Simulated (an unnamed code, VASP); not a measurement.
As: VASP beside the unnamed code

File POSCAR:

```
As
1.0
    4.5892864040      0.0000000000      0.0000000000
   -2.2946432020      3.9744386111      0.0000000000
    0.0000000000      0.0000000000      5.7102529427
As
4
Direct
    0.3333333333      0.6666666667      0.4640164584
    0.6666666667      0.3333333333      0.9640164584
    0.6666666667      0.3333333333      0.5359835416
    0.3333333333      0.6666666667      0.0359835416
```

INCAR.step1

```
SYSTEM = As
PREC     = Accurate       ! precision mode
ENCUT    = 600            ! plane-wave cutoff, eV
ISMEAR   = 0              ! smearing method
SIGMA    = 0.1            ! smearing width, eV
LREAL    = .False.        ! projectors in reciprocal space
LASPH    = .True.         ! aspherical terms in the spheres
NELM     = 60             ! most SCF steps
GGA      = PE             ! functional
ALGO     = Normal         ! electronic algorithm
EDIFF    = 1E-4           ! SCF threshold, eV
LWAVE    = .True.         ! write WAVECAR
LCHARG   = .False.        ! write CHGCAR
```

INCAR.step2

```
SYSTEM = As
PREC     = Accurate       ! precision mode
ENCUT    = 600            ! plane-wave cutoff, eV
EDIFF    = 1E-6           ! SCF threshold, eV
ISMEAR   = 0              ! smearing method
SIGMA    = 0.1            ! smearing width, eV
LREAL    = .False.        ! projectors in reciprocal space
LASPH    = .True.         ! aspherical terms in the spheres
NELM     = 60             ! most SCF steps
ALGO     = Normal         ! electronic algorithm
ISIF     = 3              ! what is computed and relaxed
LWAVE    = .False.        ! write WAVECAR
LCHARG   = .False.        ! write CHGCAR
METAGGA  = R2SCAN         ! meta-GGA
LMIXTAU  = .True.       
IBRION   = 2              ! ionic algorithm
NSW      = 100            ! ionic steps
EDIFFG   = -0.01          ! ionic threshold
ISTART   = 1
```

Contents of KPOINTS:

```
regular mesh
0
Gamma
  12 12 8
  0 0 0
```

Input for the unnamed code:

```yaml
crystal:
  lattice:
    - [4.589286404, 0.0, 0.0]
    - [-2.294643202, 3.9744386111, 0.0]
    - [0.0, 0.0, 5.7102529427]
  atoms:
    - { symbol: As, position: [0.3333333333, 0.6666666667, 0.4640164584] }
    - { symbol: As, position: [0.6666666667, 0.3333333333, 0.9640164584] }
    - { symbol: As, position: [0.6666666667, 0.3333333333, 0.5359835416] }
    - { symbol: As, position: [0.3333333333, 0.6666666667, 0.0359835416] }
basis:
  ecutwfc: 500
kpoints:
  mp_grid: { grid: [12, 12, 8] }
hamiltonian:
  xc: r2scan
scf:
  occupations: { method: gaussian, width: 0.1 }
output:
  forces: true
  stress: true
  eigenvalues: true
relax:
  adjacent_minimum: "off"
  f_tol: 0.01
  max_steps: 80
  cell: { stress_tol: 0.05 }
```

Alike in both runs: task relaxation of cell and atoms; functional r2SCAN; k mesh 12 × 12 × 8; occupations gaussian, width 0.1 eV; no spin polarisation.

```csv
,VASP,unnamed code
version,VASP 6.6.1,unnamed code
potentials or method,"VASP PAW PBE potentials, release 64 (As)","scalar-relativistic, plane waves, PAW"
plane-wave cutoff (eV),600,500
valence electrons in the cell,20,60
```

|  | VASP | unnamed code | unnamed code less VASP |
| --- | --- | --- | --- |
| gap on the k mesh at the Fermi level, each at its own relaxed structure (eV) | none | none | - |
| relaxed volume (Å³/atom) | 26.19 | 26.18 | -0.011 |
| relaxed length of the cell vector where the two differ most in proportion (Å) | 5.747 | 5.746 | -0.0013 |

VASP's potentials were made for PBE, not for r2SCAN. A gap of «none» marks a metal or a gap that the smearing closes. VASP's potentials hold 20 valence electrons a cell and the unnamed code's 60, so a difference there can come from the potentials and not from the codes.
